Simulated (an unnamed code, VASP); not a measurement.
One calculation of TiO2, two programs

```
Ti O
1.0
     4.59675    0.00000    0.00000
     0.00000    4.59675    0.00000
     0.00000    0.00000    2.95367
Ti O
2 4
Direct
  0.00000 0.00000 0.14812
  0.50000 0.50000 0.64812
  0.30461 0.30461 0.00000
  0.19539 0.80461 0.50000
  0.69539 0.69539 0.00000
  0.80461 0.19539 0.50000
```

Change from the starting cell: all Ti atoms moved +0.438 Å, as atom 1 along Cartesian [0 0 1].

Alike in both runs: task single point; functional r2SCAN; k mesh 6 × 6 × 10; occupations gaussian, width 0.05 eV; no spin polarisation.

```csv
,VASP,unnamed code
version,VASP 6.6.1,unnamed code
potentials or method,"VASP PAW PBE potentials, release 64 (Ti_sv, O)","scalar-relativistic, plane waves, PAW"
plane-wave cutoff (eV),520,500
valence electrons in the cell,48,48
```

|  | VASP | unnamed code | unnamed code less VASP |
| --- | --- | --- | --- |
| gap on the k mesh at the Fermi level (eV) | 4.06 | 4.06 | -0.003 |
| least direct gap on the mesh (eV) | 4.06 | 4.06 | -0.003 |
| rms of the force components (eV/Å) | 3.359 | 3.111 | -0.2486 |

VASP's potentials were made for PBE, not for r2SCAN. Atom by atom the forces differ by 0.249 eV/Å (rms over components).

Cost of the runs:

- unnamed code: 53 s of wall time on 1 thread of an Intel Xeon at 2.5 GHz (Skylake/Cascade Lake), started by `dft run input.yaml --threads 1 --pin off --max-ram 2560MiB --backend cpu --events-out ev --progress --plain --runs-dir out`.

Each run was timed once on a shared host, so it is rough. A time includes anything else that the run computed. The unnamed code was a development build. These times show the scale of the cost.
